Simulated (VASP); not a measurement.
# Ti (Im-3m) in VASP: relaxation of cell and atoms with PBE

Aim: the relaxation of cell and atoms of Ti with PBE.

Program: VASP 6.6.1. These are calculated values, not measurements. Logs are shortened: lines on timing, memory, paths and dates and some standing lists are left out, and cuts for length are marked.

### 1 The cell of the first run

Symmetry: Im-3m, No. 229, cubic system. Conventional cell: a = 3.251 Å, b = 3.251 Å, c = 3.251 Å, α = 90.00°, β = 90.00°, γ = 90.00°. Ti (site symmetry m-3m) has 14 Ti at 2.82 to 3.25 Å within 3.7 Å.

This isn't the form of Ti at room conditions, which is hcp.

### 2 Relaxation of cell and atoms, PBE

Input file INCAR:

```
SYSTEM = Ti
ALGO     = Normal         ! electronic algorithm
EDIFF    = 1E-7           ! SCF threshold, eV
EDIFFG   = -0.01          ! ionic threshold
ENCUT    = 600            ! plane-wave cutoff, eV
GGA      = PE             ! functional
IBRION   = 2              ! ionic algorithm
ISIF     = 3              ! what is computed and relaxed
ISMEAR   = 0              ! smearing method
LASPH    = .True.         ! aspherical terms in the spheres
LCHARG   = .False.        ! write CHGCAR
LREAL    = .False.        ! projectors in reciprocal space
LWAVE    = .False.        ! write WAVECAR
NELM     = 100            ! most SCF steps
NSW      = 80             ! ionic steps
PREC     = Accurate       ! precision mode
SIGMA    = 0.1            ! smearing width, eV
```

Input file KPOINTS:

```
k-points
0
Gamma
  18 18 18
  0 0 0
```

Input file POSCAR:

```
Ti
1.0
   -1.6255823575      1.6255823575      1.6255823575
    1.6255823575     -1.6255823575      1.6255823575
    1.6255823575      1.6255823575     -1.6255823575
Ti
1
Direct
    0.0000000000      0.0000000000      0.0000000000
```

Potentials or basis: VASP PAW PBE potentials, release 64 (Ti_sv).

The run is started by

```console
cat potpaw_PBE.64/Ti_sv/POTCAR > POTCAR
mpirun -np 1 vasp_std > vasp.out
```

OUTCAR:

```text
SYSTEM = Ti
   EDIFF = 1E-7
   EDIFFG = -0.01
   ENCUT = 600
   GGA = PE
   IBRION = 2
   ISIF = 3
   ISMEAR = 0
   LASPH = .True.
   LREAL = .False.
   NELM = 100
   NSW = 80
   PREC = Accurate

 ion  position               nearest neighbor table
   1  0.000  0.000  0.000-

  LATTYP: Found a body centered cubic cell.
 ALAT       =     3.2511647150

  Lattice vectors:

 A1 = (  -1.6255823575,   1.6255823575,   1.6255823575)
 A2 = (   1.6255823575,  -1.6255823575,   1.6255823575)
 A3 = (   1.6255823575,   1.6255823575,  -1.6255823575)

Analysis of symmetry for initial positions (statically):
=====================================================================
 Subroutine PRICEL returns:
 Original cell was already a primitive cell.

 Routine SETGRP: Setting up the symmetry group for a
 body centered cubic supercell.

 Subroutine GETGRP returns: Found 48 space group operations
 (whereof 48 operations were pure point group operations)
 out of a pool of 48 trial point group operations.

The static configuration has the point symmetry O_h .

Analysis of symmetry for dynamics (positions and initial velocities):
=====================================================================
 Subroutine PRICEL returns:
 Original cell was already a primitive cell.

 Routine SETGRP: Setting up the symmetry group for a
 body centered cubic supercell.

 Subroutine GETGRP returns: Found 48 space group operations
 (whereof 48 operations were pure point group operations)
 out of a pool of 48 trial point group operations.

The dynamic configuration has the point symmetry O_h .

 Subroutine INISYM returns: Found 48 space group operations
 (whereof 48 operations are pure point group operations),
 and found     1 'primitive' translations

----------------------------------------------------------------------------------------

                                     Primitive cell

  volume of cell :      17.1825

  direct lattice vectors                    reciprocal lattice vectors
    -1.625582357  1.625582357  1.625582357     0.000000000  0.307582078  0.307582078
     1.625582357 -1.625582357  1.625582357     0.307582078  0.000000000  0.307582078
     1.625582357  1.625582357 -1.625582357     0.307582078  0.307582078  0.000000000

  length of vectors
     2.815591235  2.815591235  2.815591235     0.434986747  0.434986747  0.434986747

  position of ions in fractional coordinates (direct lattice)
     0.000000000  0.000000000  0.000000000

  ion indices of the primitive-cell ions
   primitive index   ion index
                 1           1

----------------------------------------------------------------------------------------

 KPOINTS: k-points

Automatic generation of k-mesh.
 Grid dimensions read from file:
 generate k-points for:   18   18   18

 Generating k-lattice:

  Cartesian coordinates                     Fractional coordinates (reciprocal lattice)
     0.000000000  0.017087893  0.017087893     0.055555556  0.000000000  0.000000000
     0.017087893  0.000000000  0.017087893     0.000000000  0.055555556  0.000000000
     0.017087893  0.017087893  0.000000000     0.000000000  0.000000000  0.055555556

  Length of vectors
     0.024165930  0.024165930  0.024165930

  Shift w.r.t. Gamma in fractional coordinates (k-lattice)
     0.000000000  0.000000000  0.000000000

 Subroutine IBZKPT returns following result:
 ===========================================

 Found    195 irreducible k-points:

 Following reciprocal coordinates:
            Coordinates               Weight
  0.000000  0.000000  0.000000      1.000000
  0.055556  0.000000  0.000000     12.000000
  0.111111  0.000000  0.000000     12.000000
  0.166667  0.000000  0.000000     12.000000
  0.222222  0.000000  0.000000     12.000000
  0.277778  0.000000  0.000000     12.000000
[... 16 lines left out ...]
  0.333333  0.111111 -0.000000     48.000000
  0.388889  0.111111  0.000000     48.000000
 [... further k-points ...]
   k-points           NKPTS =    195   k-points in BZ     NKDIM =    195   number of bands    NBANDS=     10
   number of dos      NEDOS =    301   number of ions     NIONS =      1
   total plane-waves  NPLWV =  13824
   dimension x,y,z NGX =    24 NGY =   24 NGZ =   24
   dimension x,y,z NGXF=    48 NGYF=   48 NGZF=   48
   ions per type =               1
   NGX,Y,Z   is equivalent  to a cutoff of  14.17, 14.17, 14.17 a.u.
   NGXF,Y,Z  is equivalent  to a cutoff of  28.34, 28.34, 28.34 a.u.
 SYSTEM =  Ti
   PREC   = accura    normal or accurate (medium, high low for compatibility)
   ISTART =      0    job   : 0-new  1-cont  2-samecut
   ICHARG =      2    charge: 1-file 2-atom 10-const
   ISPIN  =      1    spin polarized calculation?
   LNONCOLLINEAR =      F non collinear calculations
   LSORBIT =      F    spin-orbit coupling
   LASPH  =      T    aspherical Exc in radial PAW
   ENCUT  =  600.0 eV  44.10 Ry    6.64 a.u.   5.62  5.62  5.62*2*pi/ulx,y,z
   NELM   =    100;   NELMIN=  2; NELMDL= -5     # of ELM steps
   EDIFF  = 0.1E-06   stopping-criterion for ELM
   LREAL  =      F    real-space projection
   EDIFFG = -.1E-01   stopping-criterion for IOM
   NSW    =     80    number of steps for IOM
   IBRION =      2    ionic relax: 0-MD 1-quasi-New 2-CG
   NFREE  =      1    steps in history (QN), initial steepest desc. (CG)
   ISIF   =      3    stress and relaxation
   ISYM   =      2    0-nonsym 1-usesym 2-fastsym
   POTIM  = 0.5000    time-step for ionic-motion
   TEBEG  =    0.0;   TEEND  =   0.0 temperature during run
   PSTRESS=    0.0 pullay stress
   NELECT =      12.0000    total number of electrons
   NUPDOWN=      -1.0000    fix difference up-down
   EMIN   =  10.00;   EMAX   =-10.00  energy-range for DOS
   EFERMI =   0.00;   METHOD = LEGACY
   ISMEAR =     0;   SIGMA  =   0.10  broadening in eV -4-tet -1-fermi 0-gaus
   EFERMI_NEDOS =   21; number of points for ismear=-14 and -15
   IALGO  =     38    algorithm
   IMIX   =      4    mixing-type and parameters
     AMIX     =   0.40;   BMIX     =  1.00
     AMIX_MAG =   1.60;   BMIX_MAG =  1.00
  volume/ion in A,a.u.               =      17.18       115.95
  Fermi-wavevector in a.u.,A,eV,Ry     =   1.452467  2.744765 28.703672  2.109660
  Thomas-Fermi vector in A             =   2.569846
   LORBIT       =      0    0 simple, 1 ext, 2 COOP (PROOUT), +10 PAW based schemes
   GGA     = PE    functional components
   LHFCALC =     F    Hartree Fock is set to
   AEXX    =    0.0000 exact exchange contribution
   IVDW    =     0    specifies the selected vdW correction
   LEPSILON=     F    determine dielectric tensor
   LRPA    =     F    only Hartree local field effects (RPA)
 conjugate gradient relaxation of ions
 non-spin polarized calculation
 Gauss-broadening in eV      SIGMA  =   0.10
  energy-cutoff  :      600.00
  volume of cell :       17.18
 maximum number of plane-waves:       603
   NGX = 11   NGY = 11   NGZ = 11

--------------------------------------- Ionic step        1  -------------------------------------------

 number of electron      11.9999996 magnetization

 Free energy of the ion-electron system (eV)
  ---------------------------------------------------
  ext. energy  EPLUGINS =         0.00000000
  ---------------------------------------------------
  free energy    TOTEN  =        -7.73040566 eV

  energy without entropy =       -7.71926032  energy(sigma->0) =       -7.72483299

------------------------ aborting loop because EDIFF is reached ----------------------------------------

  FORCE on cell =-STRESS in cart. coord.  units (eV):
  Direction    XX          YY          ZZ          XY          YZ          ZX
  --------------------------------------------------------------------------------------
  -------------------------------------------------------------------------------------
  Total        0.0180770      0.0180770      0.0180770      0.0000000      0.0000000     -0.0000000
  in kB        1.6855784      1.6855784      1.6855784      0.0000000      0.0000000     -0.0000000
  external PRESSURE =       1.6855784 kB  Pullay stress =       0.0000000 kB

 VOLUME and BASIS-vectors are now :
 -----------------------------------------------------------------------------
  energy-cutoff  :      600.00
  volume of cell :       17.18
      direct lattice vectors                 reciprocal lattice vectors
    -1.625582357  1.625582357  1.625582357     0.000000000  0.307582078  0.307582078
     1.625582357 -1.625582357  1.625582357     0.307582078  0.000000000  0.307582078
     1.625582357  1.625582357 -1.625582357     0.307582078  0.307582078  0.000000000
[... 36 lines left out ...]
 POSITION                                       TOTAL-FORCE (eV/Angst)
 -----------------------------------------------------------------------------------
      1.62700      1.62700      1.62700        -0.000000     -0.000000      0.000000
 -----------------------------------------------------------------------------------
    total drift:                               -0.000000     -0.000000      0.000000

  FREE ENERGIE OF THE ION-ELECTRON SYSTEM (eV)
  ---------------------------------------------------
  free  energy   TOTEN  =        -7.7304147868 eV

  energy  without entropy=       -7.7192555801  energy(sigma->0) =       -7.72483518

--------------------------------------- Ionic step        3  -------------------------------------------

 number of electron      11.9999996 magnetization

 Free energy of the ion-electron system (eV)
  ---------------------------------------------------
  ext. energy  EPLUGINS =         0.00000000
  ---------------------------------------------------
  free energy    TOTEN  =        -7.73042039 eV

  energy without entropy =       -7.71926662  energy(sigma->0) =       -7.72484350

 E-fermi :   8.1821     XC(G=0): -11.5369

 val. band max:        8.1775130533   @ k =   0.2778   0.1111   0.0556
 cond. band min:       8.1896472434   @ k =   0.2778   0.0556   0.0000
 fundamental gap:      0.0121341901
 Fermi energy:         8.1821081911

 k-point     1 :       0.0000    0.0000    0.0000
  band No.  band energies     occupation
      1     -48.3339      2.00000
      2     -24.1802      2.00000
      3     -24.1802      2.00000
      4     -24.1802      2.00000
      5       2.2090      2.00000
      6       9.1768      0.00000
      7       9.1768      0.00000
      8       9.1768      0.00000
      9      10.9532      0.00000
     10      10.9532      0.00000

 k-point     2 :       0.0556    0.0000    0.0000
  band No.  band energies     occupation
      1     -48.3299      2.00000
      2     -24.2019      2.00000
      3     -24.1868      2.00000
      4     -24.1803      2.00000
      5       2.3161      2.00000
      6       9.1276      0.00000
      7       9.1637      0.00000
      8       9.2545      0.00000
      9      10.8948      0.00000
     10      10.9560      0.00000
[... 274 lines left out ...]
 k-point    24 :       0.3889    0.1111    0.0000
  band No.  band energies     occupation
      1     -48.1977      2.00000
      2     -24.8274      2.00000
      3     -24.4159      2.00000
      4     -24.2139      2.00000
      5       5.9310      2.00000
      6       7.8250      2.00000
      7       8.7190      0.00000
      8      10.8738      0.00000
      9      11.4241      0.00000
     10      12.8239      0.00000

 [... further k-points ...]
[... 5 lines left out ...]
  --------------------------------------------------------------------------------------
  -------------------------------------------------------------------------------------
  Total       -0.0008428     -0.0008428     -0.0008428      0.0000000      0.0000000     -0.0000000
  in kB       -0.0784604     -0.0784604     -0.0784604      0.0000000      0.0000000     -0.0000000
  external PRESSURE =      -0.0784604 kB  Pullay stress =       0.0000000 kB

 VOLUME and BASIS-vectors are now :
 -----------------------------------------------------------------------------
  energy-cutoff  :      600.00
  volume of cell :       17.21
      direct lattice vectors                 reciprocal lattice vectors
    -1.626451961  1.626451961  1.626451961     0.000000000  0.307417626  0.307417626
     1.626451961 -1.626451961  1.626451961     0.307417626  0.000000000  0.307417626
     1.626451961  1.626451961 -1.626451961     0.307417626  0.307417626  0.000000000

 POSITION                                       TOTAL-FORCE (eV/Angst)
 -----------------------------------------------------------------------------------
      0.00000      0.00000      0.00000         0.000000     -0.000000      0.000000
 -----------------------------------------------------------------------------------
    total drift:                               -0.000000      0.000000      0.000000

  FREE ENERGIE OF THE ION-ELECTRON SYSTEM (eV)
  ---------------------------------------------------
  free  energy   TOTEN  =        -7.7304203906 eV

  energy  without entropy=       -7.7192666154  energy(sigma->0) =       -7.72484350

 reached required accuracy - stopping structural energy minimisation
```

Wall time 64 s (1 thread of Intel Xeon 8259CL, shared host); peak memory 0.17 GiB.

What came out:

```yaml
Free_energy: -7.7304 eV
Relaxed_volume: 17.21 Å³/atom
Relaxed_cell: a = 2.817 Å, b = 2.817 Å, c = 2.817 Å, α = 109.47°, β = 109.47°, γ = 109.47°
Space_group_after_relaxing_to_0.1_Å: Im-3m (No. 229)
Energy_gained_by_relaxing: 0.0 meV/atom
Ionic_steps: 3
Pressure_after_relaxing: 0.0 GPa
Band_gap_on_the_k_mesh: zero (bands 6 and 7 overlap by 1.59 eV)
```

Final structure:
```
Ti
1.0
    -1.62645    1.62645    1.62645
     1.62645   -1.62645    1.62645
     1.62645    1.62645   -1.62645
Ti
1
Direct
  0.00000 0.00000 0.00000
```
